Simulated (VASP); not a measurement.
# Cu3Mo2 (P4mm) in VASP: single point with PBE

Aim: the single point of Cu3Mo2 with PBE.

All numbers are computed with VASP 6.6.1; they aren't measurements. Logs are shortened: lines on timing, memory, paths and dates and some standing lists are left out, and cuts for length are marked.

## (1) The cell of the first run

It takes space group P4mm (No. 99, tetragonal). Conventional cell: a = 3.325 Å, b = 3.325 Å, c = 6.672 Å, α = 90.00°, β = 90.00°, γ = 90.00°. Within 3.1 Å of Cu (site symmetry 2mm) lie 6 Cu at 2.35 to 2.50 Å and 2 Mo at 2.74 Å. Within 3.4 Å of Cu (site symmetry 4mm) lie 8 Cu at 2.50 to 3.33 Å and 5 Mo at 2.64 to 2.78 Å. Mo (site symmetry 4mm) has 8 Mo at 2.62 to 3.33 Å and 5 Cu at 2.64 to 2.74 Å within 3.5 Å. Mo (site symmetry 4mm) has 8 Mo at 2.62 to 3.33 Å and 4 Cu at 2.78 Å within 3.5 Å.

The cell was generated, and may not be a known phase.

## (2) Single point, PBE

INCAR reads:

```
SYSTEM = Cu3Mo2
PREC = Accurate
ENCUT = 600
EDIFF = 1E-6
ISMEAR = 0
SIGMA = 0.2
LREAL = .False.
LASPH = .True.
NELM = 120
ALGO = Normal
ISIF = 2
LWAVE = .False.
LCHARG = .True.
GGA = PE
LELF = .True.
LVHAR = .True.
NBANDS = 38
GGA_COMPAT = .False.
```

KPOINTS reads:

```
regular mesh
0
Gamma
  5 5 3
  0 0 0
```

POSCAR reads:

```
Cu3Mo2
1.0
    3.3252021893      0.0000000000      0.0000000000
    0.0000000000      3.3252021893      0.0000000000
    0.0000000000      0.0000000000      6.6718300539
Cu Mo
3 2
Direct
    0.5000000000      0.0000000000      0.9632687497
    0.0000000000      0.5000000000      0.9632687497
    0.0000000000      0.0000000000      0.2422572150
    0.0000000000      0.0000000000      0.6375579939
    0.5000000000      0.5000000000      0.4636472117
```

Potentials or basis: VASP PAW PBE potentials, release 64 (Cu, Mo_sv).

On the command line:

```
> cat potpaw_PBE.64/Cu/POTCAR potpaw_PBE.64/Mo_sv/POTCAR > POTCAR
> mpirun -np 1 vasp_std > vasp.out
```

OUTCAR:

```text
SYSTEM = Cu3Mo2
   PREC = Accurate
   ENCUT = 600
   EDIFF = 1E-6
   ISMEAR = 0
   LREAL = .False.
   LASPH = .True.
   NELM = 120
   ISIF = 2
   GGA = PE

 ion  position               nearest neighbor table
   1  0.500  0.000  0.963-   2 2.35   2 2.35   2 2.35   2 2.35   3 2.50   3 2.50   4 2.74   4 2.74

   2  0.000  0.500  0.963-   1 2.35   1 2.35   1 2.35   1 2.35   3 2.50   3 2.50   4 2.74   4 2.74

   3  0.000  0.000  0.242-   1 2.50   2 2.50   2 2.50   1 2.50   4 2.64   5 2.78   5 2.78   5 2.78
                             5 2.78
   4  0.000  0.000  0.638-   5 2.62   5 2.62   5 2.62   5 2.62   3 2.64   1 2.74   1 2.74   2 2.74
                             2 2.74
   5  0.500  0.500  0.464-   4 2.62   4 2.62   4 2.62   4 2.62   3 2.78   3 2.78   3 2.78   3 2.78

  LATTYP: Found a simple tetragonal cell.
 ALAT       =     3.3252021893
 C/A-ratio  =     2.0064434203

  Lattice vectors:

 A1 = (   3.3252021893,   0.0000000000,   0.0000000000)
 A2 = (   0.0000000000,   3.3252021893,   0.0000000000)
 A3 = (   0.0000000000,   0.0000000000,   6.6718300539)

Analysis of symmetry for initial positions (statically):
=====================================================================
 Subroutine PRICEL returns:
 Original cell was already a primitive cell.

 Routine SETGRP: Setting up the symmetry group for a
 simple tetragonal supercell.

 Subroutine GETGRP returns: Found  8 space group operations
 (whereof  8 operations were pure point group operations)
 out of a pool of 16 trial point group operations.

The static configuration has the point symmetry C_4v.

Analysis of symmetry for dynamics (positions and initial velocities):
=====================================================================
 Subroutine PRICEL returns:
 Original cell was already a primitive cell.

 Routine SETGRP: Setting up the symmetry group for a
 simple tetragonal supercell.

 Subroutine GETGRP returns: Found  8 space group operations
 (whereof  8 operations were pure point group operations)
 out of a pool of 16 trial point group operations.

The dynamic configuration has the point symmetry C_4v.

 Subroutine INISYM returns: Found  8 space group operations
 (whereof  8 operations are pure point group operations),
 and found     1 'primitive' translations

----------------------------------------------------------------------------------------

                                     Primitive cell

  volume of cell :      73.7702

  direct lattice vectors                    reciprocal lattice vectors
     3.325202189  0.000000000  0.000000000     0.300733592  0.000000000  0.000000000
     0.000000000  3.325202189  0.000000000     0.000000000  0.300733592  0.000000000
     0.000000000  0.000000000  6.671830054     0.000000000  0.000000000  0.149883914

  length of vectors
     3.325202189  3.325202189  6.671830054     0.300733592  0.300733592  0.149883914

  position of ions in fractional coordinates (direct lattice)
     0.500000000  0.000000000  0.963268750
     0.000000000  0.500000000  0.963268750
     0.000000000  0.000000000  0.242257215
     0.000000000  0.000000000  0.637557994
     0.500000000  0.500000000  0.463647212

  ion indices of the primitive-cell ions
   primitive index   ion index
                 1           1
                 2           2
                 3           3
                 4           4
                 5           5

----------------------------------------------------------------------------------------

 KPOINTS: regular mesh

Automatic generation of k-mesh.
 Grid dimensions read from file:
 generate k-points for:    5    5    3

 Generating k-lattice:

  Cartesian coordinates                     Fractional coordinates (reciprocal lattice)
     0.060146718  0.000000000  0.000000000     0.200000000  0.000000000  0.000000000
     0.000000000  0.060146718  0.000000000     0.000000000  0.200000000  0.000000000
     0.000000000  0.000000000  0.049961305     0.000000000  0.000000000  0.333333333

  Length of vectors
     0.060146718  0.060146718  0.049961305

  Shift w.r.t. Gamma in fractional coordinates (k-lattice)
     0.000000000  0.000000000  0.000000000

 Subroutine IBZKPT returns following result:
 ===========================================

 Found     12 irreducible k-points:

 Following reciprocal coordinates:
            Coordinates               Weight
  0.000000  0.000000  0.000000      1.000000
  0.200000  0.000000  0.000000      4.000000
  0.400000  0.000000  0.000000      4.000000
  0.200000  0.200000  0.000000      4.000000
  0.400000  0.200000  0.000000      8.000000
  0.400000  0.400000  0.000000      4.000000
  0.000000  0.000000  0.333333      2.000000
  0.200000  0.000000  0.333333      8.000000
  0.400000  0.000000  0.333333      8.000000
  0.200000  0.200000  0.333333      8.000000
  0.400000  0.200000  0.333333     16.000000
  0.400000  0.400000  0.333333      8.000000
   k-points           NKPTS =     12   k-points in BZ     NKDIM =     12   number of bands    NBANDS=     38
   number of dos      NEDOS =    301   number of ions     NIONS =      5
   total plane-waves  NPLWV =  42336
   dimension x,y,z NGX =    28 NGY =   28 NGZ =   54
   dimension x,y,z NGXF=    56 NGYF=   56 NGZF=  108
   ions per type =               3   2
   NGX,Y,Z   is equivalent  to a cutoff of  14.00, 14.00, 13.46 a.u.
   NGXF,Y,Z  is equivalent  to a cutoff of  28.00, 28.00, 26.91 a.u.
 SYSTEM =  Cu3Mo2
   PREC   = accura    normal or accurate (medium, high low for compatibility)
   ISTART =      0    job   : 0-new  1-cont  2-samecut
   ICHARG =      2    charge: 1-file 2-atom 10-const
   ISPIN  =      1    spin polarized calculation?
   LNONCOLLINEAR =      F non collinear calculations
   LSORBIT =      F    spin-orbit coupling
   LASPH  =      T    aspherical Exc in radial PAW
   ENCUT  =  600.0 eV  44.10 Ry    6.64 a.u.   6.64  6.64 13.33*2*pi/ulx,y,z
   NELM   =    120;   NELMIN=  2; NELMDL= -5     # of ELM steps
   EDIFF  = 0.1E-05   stopping-criterion for ELM
   LREAL  =      F    real-space projection
   EDIFFG = 0.1E-04   stopping-criterion for IOM
   NSW    =      0    number of steps for IOM
   IBRION =     -1    ionic relax: 0-MD 1-quasi-New 2-CG
   NFREE  =      0    steps in history (QN), initial steepest desc. (CG)
   ISIF   =      2    stress and relaxation
   ISYM   =      2    0-nonsym 1-usesym 2-fastsym
   POTIM  = 0.5000    time-step for ionic-motion
   TEBEG  =    0.0;   TEEND  =   0.0 temperature during run
   PSTRESS=    0.0 pullay stress
   NELECT =      61.0000    total number of electrons
   NUPDOWN=      -1.0000    fix difference up-down
   EMIN   =  10.00;   EMAX   =-10.00  energy-range for DOS
   EFERMI =   0.00;   METHOD = LEGACY
   ISMEAR =     0;   SIGMA  =   0.20  broadening in eV -4-tet -1-fermi 0-gaus
   EFERMI_NEDOS =   21; number of points for ismear=-14 and -15
   IALGO  =     38    algorithm
   IMIX   =      4    mixing-type and parameters
     AMIX     =   0.40;   BMIX     =  1.00
     AMIX_MAG =   1.60;   BMIX_MAG =  1.00
  volume/ion in A,a.u.               =      14.75        99.57
  Fermi-wavevector in a.u.,A,eV,Ry     =   1.536589  2.903732 32.124798  2.361106
  Thomas-Fermi vector in A             =   2.643217
   LORBIT       =      0    0 simple, 1 ext, 2 COOP (PROOUT), +10 PAW based schemes
   GGA     = PE    functional components
   LHFCALC =     F    Hartree Fock is set to
   AEXX    =    0.0000 exact exchange contribution
   IVDW    =     0    specifies the selected vdW correction
   LEPSILON=     F    determine dielectric tensor
   LRPA    =     F    only Hartree local field effects (RPA)
 non-spin polarized calculation
 Gauss-broadening in eV      SIGMA  =   0.20
  energy-cutoff  :      600.00
  volume of cell :       73.77
 maximum number of plane-waves:      2486
 NGX is ok and might be reduce to    28

 number of electron      61.0000004 magnetization

 Free energy of the ion-electron system (eV)
  ---------------------------------------------------
  ext. energy  EPLUGINS =         0.00000000
  ---------------------------------------------------
  free energy    TOTEN  =       -30.73371702 eV

  energy without entropy =      -30.66554240  energy(sigma->0) =      -30.69962971

 E-fermi :   8.4339     XC(G=0): -12.3758

 val. band max:        8.4299248632   @ k =   0.2000   0.2000   0.3333
 cond. band min:       8.4502974054   @ k =   0.2000   0.2000   0.0000
 fundamental gap:      0.0203725421
 Fermi energy:         8.4338991736

 k-point     1 :       0.0000    0.0000    0.0000
  band No.  band energies     occupation
      1     -52.4471      2.00000
      2     -52.0745      2.00000
      3     -26.7154      2.00000
      4     -26.7154      2.00000
      5     -26.5514      2.00000
      6     -26.2457      2.00000
[... 30 lines left out ...]
     37      13.7865      0.00000
     38      13.7865      0.00000

 k-point     2 :       0.2000    0.0000    0.0000
  band No.  band energies     occupation
      1     -52.4138      2.00000
      2     -52.1020      2.00000
      3     -26.7980      2.00000
      4     -26.6329      2.00000
      5     -26.6038      2.00000
      6     -26.1601      2.00000
[... 30 lines left out ...]
     37      11.5987      0.00000
     38      15.3906      0.00000

 k-point     3 :       0.4000    0.0000    0.0000
  band No.  band energies     occupation
      1     -52.3392      2.00000
      2     -52.1672      2.00000
      3     -26.8494      2.00000
      4     -26.7498      2.00000
      5     -26.4200      2.00000
      6     -26.1378      2.00000
[... 30 lines left out ...]
     37      11.6555      0.00000
     38      13.6188      0.00000

 k-point     4 :       0.2000    0.2000    0.0000
  band No.  band energies     occupation
      1     -52.3869      2.00000
      2     -52.1225      2.00000
      3     -26.8149      2.00000
      4     -26.6800      2.00000
      5     -26.6304      2.00000
      6     -26.0776      2.00000
[... 30 lines left out ...]
     37      12.3103      0.00000
     38      13.1489      0.00000

 k-point     5 :       0.4000    0.2000    0.0000
  band No.  band energies     occupation
      1     -52.3295      2.00000
      2     -52.1695      2.00000
      3     -26.8842      2.00000
      4     -26.8112      2.00000
      5     -26.4862      2.00000
      6     -26.2354      2.00000
[... 30 lines left out ...]
     37      12.7691      0.00000
     38      13.3398      0.00000

 k-point     6 :       0.4000    0.4000    0.0000
  band No.  band energies     occupation
      1     -52.3127      2.00000
      2     -52.1743      2.00000
      3     -26.9724      2.00000
      4     -26.9425      2.00000
      5     -26.4732      2.00000
      6     -26.2916      2.00000
[... 30 lines left out ...]
     37      11.3743      0.00000
     38      13.5081      0.00000

 k-point     7 :       0.0000    0.0000    0.3333
  band No.  band energies     occupation
      1     -52.4471      2.00000
      2     -52.0745      2.00000
      3     -26.7154      2.00000
      4     -26.7154      2.00000
      5     -26.5513      2.00000
      6     -26.2459      2.00000
[... 30 lines left out ...]
     37      14.6529      0.00000
     38      14.6529      0.00000

 k-point     8 :       0.2000    0.0000    0.3333
  band No.  band energies     occupation
      1     -52.4138      2.00000
      2     -52.1020      2.00000
      3     -26.7980      2.00000
      4     -26.6329      2.00000
      5     -26.6038      2.00000
      6     -26.1602      2.00000
[... 30 lines left out ...]
     37      12.2638      0.00000
     38      14.7009      0.00000

 k-point     9 :       0.4000    0.0000    0.3333
  band No.  band energies     occupation
      1     -52.3392      2.00000
      2     -52.1672      2.00000
      3     -26.8494      2.00000
      4     -26.7498      2.00000
      5     -26.4200      2.00000
      6     -26.1378      2.00000
[... 30 lines left out ...]
     37      11.7658      0.00000
     38      12.4443      0.00000

 k-point    10 :       0.2000    0.2000    0.3333
  band No.  band energies     occupation
      1     -52.3869      2.00000
      2     -52.1225      2.00000
      3     -26.8149      2.00000
      4     -26.6800      2.00000
      5     -26.6304      2.00000
      6     -26.0775      2.00000
[... 30 lines left out ...]
     37      13.0054      0.00000
     38      13.0309      0.00000

 k-point    11 :       0.4000    0.2000    0.3333
  band No.  band energies     occupation
      1     -52.3295      2.00000
      2     -52.1695      2.00000
      3     -26.8842      2.00000
      4     -26.8112      2.00000
      5     -26.4862      2.00000
      6     -26.2354      2.00000
[... 30 lines left out ...]
     37      12.3462      0.00000
     38      13.7403      0.00000

 k-point    12 :       0.4000    0.4000    0.3333
  band No.  band energies     occupation
      1     -52.3127      2.00000
      2     -52.1743      2.00000
      3     -26.9724      2.00000
      4     -26.9425      2.00000
      5     -26.4732      2.00000
      6     -26.2916      2.00000
[... 30 lines left out ...]
     37      11.4740      0.00000
     38      13.2882      0.00000

------------------------ aborting loop because EDIFF is reached ----------------------------------------

  FORCE on cell =-STRESS in cart. coord.  units (eV):
  Direction    XX          YY          ZZ          XY          YZ          ZX
  --------------------------------------------------------------------------------------
  -------------------------------------------------------------------------------------
  Total        0.0242613      0.0242613      0.1188515      0.0000000      0.0000000      0.0000000
  in kB        0.5269190      0.5269190      2.5812746      0.0000000      0.0000000      0.0000000
  external PRESSURE =       1.2117042 kB  Pullay stress =       0.0000000 kB

 VOLUME and BASIS-vectors are now :
 -----------------------------------------------------------------------------
  energy-cutoff  :      600.00
  volume of cell :       73.77
      direct lattice vectors                 reciprocal lattice vectors
     3.325202189  0.000000000  0.000000000     0.300733592  0.000000000  0.000000000
     0.000000000  3.325202189  0.000000000     0.000000000  0.300733592  0.000000000
     0.000000000  0.000000000  6.671830054     0.000000000  0.000000000  0.149883914

 POSITION                                       TOTAL-FORCE (eV/Angst)
 -----------------------------------------------------------------------------------
      1.66260      0.00000      6.42677        -0.000000      0.000000     -0.009736
      0.00000      1.66260      6.42677         0.000000      0.000000     -0.009736
      0.00000      0.00000      1.61630        -0.000000      0.000000      0.046669
      0.00000      0.00000      4.25368        -0.000000      0.000000     -0.020227
      1.66260      1.66260      3.09338        -0.000000     -0.000000     -0.006971
 -----------------------------------------------------------------------------------
    total drift:                                0.000000      0.000000     -0.000118

  FREE ENERGIE OF THE ION-ELECTRON SYSTEM (eV)
  ---------------------------------------------------
  free  energy   TOTEN  =       -30.7337170227 eV

  energy  without entropy=      -30.6655424027  energy(sigma->0) =      -30.69962971
```

Run time: 52 s. Hardware: 1 thread of Intel Xeon 8481C, shared host; peak memory 0.21 GiB.

Results:

| Item | Value |
| --- | --- |
| Free energy | -30.7337 eV |
| Pressure | 0.1 GPa |
| Largest force | 0.047 eV/Å |
| Band gap on the k mesh | zero (an odd number of electrons rules out a gap without spin polarisation) |

Forces on the atoms (eV/Å):
```
Cu   0.000  0.000 -0.010
Cu   0.000  0.000 -0.010
Cu   0.000  0.000  0.047
Mo   0.000  0.000 -0.020
Mo   0.000  0.000 -0.007
```

Levels at points of the mesh, in eV from the Fermi level:
| k point | band 28 | band 29 | band 30 | band 31 | band 32 | band 33 |
| --- | --- | --- | --- | --- | --- | --- |
| (0.00, 0.00, 0.00) | -0.94 | -0.89 | -0.12 | -0.12 | 1.06 | 1.06 |

Caveat: the k points lie up to 0.38 Å⁻¹ apart, too coarse for converged energies and pressures of a metal.

The gap in the log of VASP goes by the Fermi energy; the results here count the filled bands.